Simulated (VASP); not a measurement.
# CsTiSi2 (P4mm) in VASP: relaxation of cell and atoms with PBE

Aim: the relaxation of cell and atoms of CsTiSi2 with PBE.

Program: VASP 6.6.1. These are calculated values, not measurements. Logs are shortened: lines on timing, memory, paths and dates and some standing lists are left out, and cuts for length are marked.

## (1) The cell of the first run

It takes space group P4mm (No. 99, tetragonal). Conventional cell: a = 3.437 Å, b = 3.437 Å, c = 8.861 Å, α = 90.00°, β = 90.00°, γ = 90.00°. Within 4.5 Å of Cs (site symmetry 4mm) lie 4 Cs at 3.44 Å and 5 Si at 3.65 to 4.00 Å and 4 Ti at 4.48 Å. Within 3.1 Å of Ti (site symmetry 4mm) lie 5 Si at 2.37 to 2.67 Å. Within 3.1 Å of Si (site symmetry 4mm) lie 1 Ti at 2.37 Å and 4 Si at 2.74 Å. Within 3.5 Å of Si (site symmetry 4mm) lie 4 Ti at 2.67 Å and 8 Si at 2.74 to 3.44 Å.

## (2) Relaxation of cell and atoms, PBE

INCAR

```
SYSTEM = CsTiSi2
PREC = Accurate ; ENCUT = 500
EDIFF = 1E-7 ; ISMEAR = 0
SIGMA = 0.1 ; LREAL = .FALSE.
LASPH = .TRUE. ; NELM = 120
ALGO = Normal ; ISIF = 3
LWAVE = .FALSE. ; LCHARG = .FALSE.
GGA = PE ; IBRION = 2
NSW = 90 ; EDIFFG = -0.04
GGA_COMPAT = .FALSE. ; NELMIN = 4
```

KPOINTS

```
regular mesh
0
G
  6 6 2
  0 0 0
```

POSCAR

```
CsTiSi2
1.0
    3.4372150997      0.0000000000      0.0000000000
    0.0000000000      3.4372150997      0.0000000000
    0.0000000000      0.0000000000      8.8607633198
Cs Ti Si
1 1 2
Direct
    0.0000000000      0.0000000000      0.9583187698
    0.5000000000      0.5000000000      0.3836023226
    0.5000000000      0.5000000000      0.6508432688
    0.0000000000      0.0000000000      0.5072356388
```

Potentials or basis: VASP PAW PBE potentials, release 64 (Cs_sv, Ti_sv, Si).

Run with:

```console
cat potpaw_PBE.64/Cs_sv/POTCAR potpaw_PBE.64/Ti_sv/POTCAR potpaw_PBE.64/Si/POTCAR > POTCAR
mpirun -np 1 vasp_std > vasp.out
```

OUTCAR:

```text
SYSTEM = CsTiSi2
   PREC = Accurate
   ENCUT = 500
   EDIFF = 1E-7
   ISMEAR = 0
   LREAL = .FALSE.
   LASPH = .TRUE.
   NELM = 120
   ISIF = 3
   GGA = PE
   IBRION = 2
   NSW = 90
   EDIFFG = -0.04
   NELMIN = 4

 ion  position               nearest neighbor table
   1  0.000  0.000  0.958-
   2  0.500  0.500  0.384-   3 2.37   4 2.67   4 2.67   4 2.67   4 2.67
   3  0.500  0.500  0.651-   2 2.37   4 2.74   4 2.74   4 2.74   4 2.74
   4  0.000  0.000  0.507-   2 2.67   2 2.67   2 2.67   2 2.67   3 2.74   3 2.74   3 2.74   3 2.74

  LATTYP: Found a simple tetragonal cell.
 ALAT       =     3.4372150997
 C/A-ratio  =     2.5778902579

  Lattice vectors:

 A1 = (   3.4372150997,   0.0000000000,   0.0000000000)
 A2 = (   0.0000000000,   3.4372150997,   0.0000000000)
 A3 = (   0.0000000000,   0.0000000000,   8.8607633198)

Analysis of symmetry for initial positions (statically):
=====================================================================
 Subroutine PRICEL returns:
 Original cell was already a primitive cell.

 Routine SETGRP: Setting up the symmetry group for a
 simple tetragonal supercell.

 Subroutine GETGRP returns: Found  8 space group operations
 (whereof  8 operations were pure point group operations)
 out of a pool of 16 trial point group operations.

The static configuration has the point symmetry C_4v.

Analysis of symmetry for dynamics (positions and initial velocities):
=====================================================================
 Subroutine PRICEL returns:
 Original cell was already a primitive cell.

 Routine SETGRP: Setting up the symmetry group for a
 simple tetragonal supercell.

 Subroutine GETGRP returns: Found  8 space group operations
 (whereof  8 operations were pure point group operations)
 out of a pool of 16 trial point group operations.

The dynamic configuration has the point symmetry C_4v.

 Subroutine INISYM returns: Found  8 space group operations
 (whereof  8 operations are pure point group operations),
 and found     1 'primitive' translations

----------------------------------------------------------------------------------------

                                     Primitive cell

  volume of cell :     104.6850

  direct lattice vectors                    reciprocal lattice vectors
     3.437215100  0.000000000  0.000000000     0.290933203  0.000000000  0.000000000
     0.000000000  3.437215100  0.000000000     0.000000000  0.290933203  0.000000000
     0.000000000  0.000000000  8.860763320     0.000000000  0.000000000  0.112857094

  length of vectors
     3.437215100  3.437215100  8.860763320     0.290933203  0.290933203  0.112857094

  position of ions in fractional coordinates (direct lattice)
     0.000000000  0.000000000  0.958318770
     0.500000000  0.500000000  0.383602323
     0.500000000  0.500000000  0.650843269
     0.000000000  0.000000000  0.507235639

  ion indices of the primitive-cell ions
   primitive index   ion index
                 1           1
                 2           2
                 3           3
                 4           4

----------------------------------------------------------------------------------------

 KPOINTS: regular mesh

Automatic generation of k-mesh.
 Grid dimensions read from file:
 generate k-points for:    6    6    2

 Generating k-lattice:

  Cartesian coordinates                     Fractional coordinates (reciprocal lattice)
     0.048488867  0.000000000  0.000000000     0.166666667  0.000000000  0.000000000
     0.000000000  0.048488867  0.000000000     0.000000000  0.166666667  0.000000000
     0.000000000  0.000000000  0.056428547     0.000000000  0.000000000  0.500000000

  Length of vectors
     0.048488867  0.048488867  0.056428547

  Shift w.r.t. Gamma in fractional coordinates (k-lattice)
     0.000000000  0.000000000  0.000000000

 Subroutine IBZKPT returns following result:
 ===========================================

 Found     20 irreducible k-points:

 Following reciprocal coordinates:
            Coordinates               Weight
  0.000000  0.000000  0.000000      1.000000
  0.166667  0.000000  0.000000      4.000000
  0.333333  0.000000  0.000000      4.000000
  0.500000  0.000000  0.000000      2.000000
  0.166667  0.166667  0.000000      4.000000
  0.333333  0.166667  0.000000      8.000000
[... 12 lines left out ...]
  0.500000  0.333333  0.500000      4.000000
  0.500000  0.500000  0.500000      1.000000
   k-points           NKPTS =     20   k-points in BZ     NKDIM =     20   number of bands    NBANDS=     18
   number of dos      NEDOS =    301   number of ions     NIONS =      4
   total plane-waves  NPLWV =  54880
   dimension x,y,z NGX =    28 NGY =   28 NGZ =   70
   dimension x,y,z NGXF=    56 NGYF=   56 NGZF=  140
   ions per type =               1   1   2
   NGX,Y,Z   is equivalent  to a cutoff of  13.54, 13.54, 13.13 a.u.
   NGXF,Y,Z  is equivalent  to a cutoff of  27.09, 27.09, 26.27 a.u.
 SYSTEM =  CsTiSi2
   PREC   = accura    normal or accurate (medium, high low for compatibility)
   ISTART =      0    job   : 0-new  1-cont  2-samecut
   ICHARG =      2    charge: 1-file 2-atom 10-const
   ISPIN  =      1    spin polarized calculation?
   LNONCOLLINEAR =      F non collinear calculations
   LSORBIT =      F    spin-orbit coupling
   LASPH  =      T    aspherical Exc in radial PAW
   ENCUT  =  500.0 eV  36.75 Ry    6.06 a.u.   6.27  6.27 16.16*2*pi/ulx,y,z
   NELM   =    120;   NELMIN=  4; NELMDL= -5     # of ELM steps
   EDIFF  = 0.1E-06   stopping-criterion for ELM
   LREAL  =      F    real-space projection
   EDIFFG = -.4E-01   stopping-criterion for IOM
   NSW    =     90    number of steps for IOM
   IBRION =      2    ionic relax: 0-MD 1-quasi-New 2-CG
   NFREE  =      1    steps in history (QN), initial steepest desc. (CG)
   ISIF   =      3    stress and relaxation
   ISYM   =      2    0-nonsym 1-usesym 2-fastsym
   POTIM  = 0.5000    time-step for ionic-motion
   TEBEG  =    0.0;   TEEND  =   0.0 temperature during run
   PSTRESS=    0.0 pullay stress
   NELECT =      29.0000    total number of electrons
   NUPDOWN=      -1.0000    fix difference up-down
   EMIN   =  10.00;   EMAX   =-10.00  energy-range for DOS
   EFERMI =   0.00;   METHOD = LEGACY
   ISMEAR =     0;   SIGMA  =   0.10  broadening in eV -4-tet -1-fermi 0-gaus
   EFERMI_NEDOS =   21; number of points for ismear=-14 and -15
   IALGO  =     38    algorithm
   IMIX   =      4    mixing-type and parameters
     AMIX     =   0.40;   BMIX     =  1.00
     AMIX_MAG =   1.60;   BMIX_MAG =  1.00
  volume/ion in A,a.u.               =      26.17       176.61
  Fermi-wavevector in a.u.,A,eV,Ry     =   1.067200  2.016716 15.495902  1.138917
  Thomas-Fermi vector in A             =   2.202809
   LORBIT       =      0    0 simple, 1 ext, 2 COOP (PROOUT), +10 PAW based schemes
   GGA     = PE    functional components
   LHFCALC =     F    Hartree Fock is set to
   AEXX    =    0.0000 exact exchange contribution
   IVDW    =     0    specifies the selected vdW correction
   LEPSILON=     F    determine dielectric tensor
   LRPA    =     F    only Hartree local field effects (RPA)
 conjugate gradient relaxation of ions
 non-spin polarized calculation
 Gauss-broadening in eV      SIGMA  =   0.10
  energy-cutoff  :      500.00
  volume of cell :      104.69
 maximum number of plane-waves:      2672
 NGX is ok and might be reduce to    28

--------------------------------------- Ionic step        1  -------------------------------------------

 number of electron      28.9999997 magnetization

 Free energy of the ion-electron system (eV)
  ---------------------------------------------------
  ext. energy  EPLUGINS =         0.00000000
  ---------------------------------------------------
  free energy    TOTEN  =       -18.04637946 eV

  energy without entropy =      -18.02729523  energy(sigma->0) =      -18.03683734

------------------------ aborting loop because EDIFF is reached ----------------------------------------

  FORCE on cell =-STRESS in cart. coord.  units (eV):
  Direction    XX          YY          ZZ          XY          YZ          ZX
  --------------------------------------------------------------------------------------
  -------------------------------------------------------------------------------------
  Total       -0.3277260     -0.3277260      0.7172107      0.0000000      0.0000000      0.0000000
  in kB       -5.0157622     -5.0157622     10.9767246      0.0000000      0.0000000      0.0000000
  external PRESSURE =       0.3150667 kB  Pullay stress =       0.0000000 kB
[... 95 lines left out ...]
  FREE ENERGIE OF THE ION-ELECTRON SYSTEM (eV)
  ---------------------------------------------------
  free  energy   TOTEN  =       -18.0542009874 eV

  energy  without entropy=      -18.0308205187  energy(sigma->0) =      -18.04251075

[... ionic steps 4 to 8 ...]

--------------------------------------- Ionic step        9  -------------------------------------------

 number of electron      29.0000009 magnetization

------------------------ aborting loop because EDIFF is reached ----------------------------------------

  FORCE on cell =-STRESS in cart. coord.  units (eV):
  Direction    XX          YY          ZZ          XY          YZ          ZX
  --------------------------------------------------------------------------------------
  -------------------------------------------------------------------------------------
  Total        0.0139740      0.0139740      0.0033364      0.0000000      0.0000000      0.0000000
  in kB        0.2173733      0.2173733      0.0518998      0.0000000      0.0000000      0.0000000
  external PRESSURE =       0.1622155 kB  Pullay stress =       0.0000000 kB
[... 61 lines left out ...]
  energy  without entropy=      -18.0421826534  energy(sigma->0) =      -18.05557271

--------------------------------------- Ionic step       11  -------------------------------------------

 number of electron      29.0000009 magnetization

 Free energy of the ion-electron system (eV)
  ---------------------------------------------------
  ext. energy  EPLUGINS =         0.00000000
  ---------------------------------------------------
  free energy    TOTEN  =       -18.06932318 eV

  energy without entropy =      -18.04237343  energy(sigma->0) =      -18.05584830

 E-fermi :   5.2209     XC(G=0):  -9.3762

 val. band max:        5.2187577061   @ k =   0.5000   0.0000   0.5000
 cond. band min:       5.2302742599   @ k =   0.5000   0.1667   0.0000
 fundamental gap:      0.0115165538
 Fermi energy:         5.2209412151

 k-point     1 :       0.0000    0.0000    0.0000
  band No.  band energies     occupation
      1     -51.7226      2.00000
      2     -28.0294      2.00000
      3     -27.9503      2.00000
      4     -27.9503      2.00000
      5     -18.4807      2.00000
      6      -6.0689      2.00000
[... 10 lines left out ...]
     17       6.7606      0.00000
     18       6.8025      0.00000
[... 428 lines left out ...]
  FREE ENERGIE OF THE ION-ELECTRON SYSTEM (eV)
  ---------------------------------------------------
  free  energy   TOTEN  =       -18.0693231791 eV

  energy  without entropy=      -18.0423734255  energy(sigma->0) =      -18.05584830

 reached required accuracy - stopping structural energy minimisation
```

Run time: 4.9 min. Hardware: 1 thread of Intel Xeon 8481C, shared host; peak memory 0.25 GiB.

What came out:

- Free energy: -18.0693 eV
- Relaxed volume: 25.79 Å³/atom
- Relaxed cell: a = 3.385 Å, b = 3.385 Å, c = 9.004 Å, α = 90.00°, β = 90.00°, γ = 90.00°
- Space group after relaxing (to 0.1 Å): P4mm (No. 99)
- Energy gained by relaxing: 5.7 meV/atom
- Ionic steps: 11
- Pressure after relaxing: 0.0 GPa
- Largest force after relaxing: 0.030 eV/Å
- Band gap on the k mesh: zero (an odd number of electrons rules out a gap without spin polarisation)

Forces on the atoms (eV/Å):
```
Cs   0.000  0.000 -0.028
Ti   0.000  0.000  0.030
Si   0.000  0.000 -0.016
Si   0.000  0.000  0.014
```

Step by step:
```
step  energy change (eV)  largest force (eV/Å)  pressure (GPa)  volume (Å³)
   1              0.0000                0.2969            0.03       104.69
   2             -0.0078                0.2017           -0.45       104.76
   3             -0.0078                0.2291           -0.50       104.76
   4             -0.0139                0.1957           -0.04       103.56
   5             -0.0154                0.2047            0.33       102.61
   6             -0.0199                0.1244            0.20       102.72
   7             -0.0217                0.0748            0.06       102.84
   8             -0.0217                0.0768            0.05       102.84
   9             -0.0224                0.0593            0.02       103.00
  10             -0.0226                0.0441           -0.01       103.13
  11             -0.0229                0.0296           -0.04       103.15
```

Final structure:
```
Cs Ti Si
1.0
     3.38474    0.00000    0.00000
     0.00000    3.38474    0.00000
     0.00000    0.00000    9.00352
Cs Ti Si
1 1 2
Direct
  0.00000 0.00000 0.95683
  0.50000 0.50000 0.37940
  0.50000 0.50000 0.64796
  0.00000 0.00000 0.51582
```

Levels at points of the mesh, in eV from the Fermi level:
```csv
k point,band 10,band 11,band 12,band 13,band 14,band 15,band 16,band 17,band 18
"(0.00, 0.00, 0.00)",-5.71,-2.38,-0.79,-0.79,-0.68,-0.68,1.08,1.54,1.58
"(0.50, 0.00, 0.00)",-8.10,-3.00,-2.38,-0.79,-0.34,-0.12,0.67,0.87,2.23
"(0.50, 0.50, 0.00)",-5.86,-4.74,-4.74,-1.40,-1.28,0.25,0.32,0.32,1.03
"(0.00, 0.00, 0.50)",-5.92,-1.87,-0.89,-0.79,-0.79,-0.68,0.74,1.52,1.58
"(0.50, 0.00, 0.50)",-8.09,-2.82,-2.56,-0.89,-0.12,0.00,0.27,0.66,2.45
"(0.50, 0.50, 0.50)",-5.85,-4.74,-4.74,-1.59,-1.37,0.12,0.12,0.91,1.50
```

Caveat: spin-orbit coupling is left out, which moves the levels of the heavy elements; an odd number of electrons without spin polarisation forces a metal; a magnetic or distorted state may lie lower.
